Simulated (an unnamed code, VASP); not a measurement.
**PtSe2: VASP beside the unnamed code**

```
CELL_PARAMETERS angstrom
3.70318 0.00000 0.00000
-1.85159 3.20704 0.00000
0.00000 0.00000 36.05081
ATOMIC_POSITIONS crystal
Se 0.66667 0.33333 0.38869
Se 0.33333 0.66667 0.46158
Se 0.66667 0.33333 0.53842
Se 0.33333 0.66667 0.61131
Pt 0.00000 0.00000 0.42542
Pt 0.00000 0.00000 0.57458
```

Alike in both runs: task single point; functional r2SCAN; k mesh 12 × 12 × 1; occupations gaussian, width 0.05 eV; no spin polarisation.

|  | VASP | unnamed code |
| --- | --- | --- |
| version | VASP 6.6.1 | unnamed code |
| potentials or method | VASP PAW PBE potentials, release 64 (Se, Pt) | plane-wave PAW, scalar-relativistic |
| plane-wave cutoff (eV) | 440 | 500 |
| valence electrons in the cell | 44 | 100 |

```csv
,VASP,unnamed code,unnamed code less VASP
gap on the k mesh at the Fermi level (eV),0.67,0.68,+0.013
rms of the force components (eV/Å),0.023,0.021,-0.0015
```

VASP's potentials were made for PBE, not for r2SCAN. VASP's potentials hold 44 valence electrons a cell and the unnamed code's 100, so a difference there can come from the potentials and not from the codes. The unnamed code's warnings: slab cell height set.

Neither program's run includes spin-orbit coupling.

Run times:

|  | VASP | unnamed code |
| --- | --- | --- |
| wall time | not given | 13 s |
| run on | 1 core | 8 threads |
| processor | virtual AMD Turin | Arm Neoverse V2 |
| launch command | `mpirun -np 1 vasp_std > vasp.out` | `dft run input.yaml --threads 8 --pin off --max-ram 18432MiB --backend cpu --events-out ev --progress --plain --runs-dir out` |

Each run was timed once on a shared host, so it is rough. A run may also have computed things that aren't shown. The unnamed code was a development build. These times show the scale of the cost.
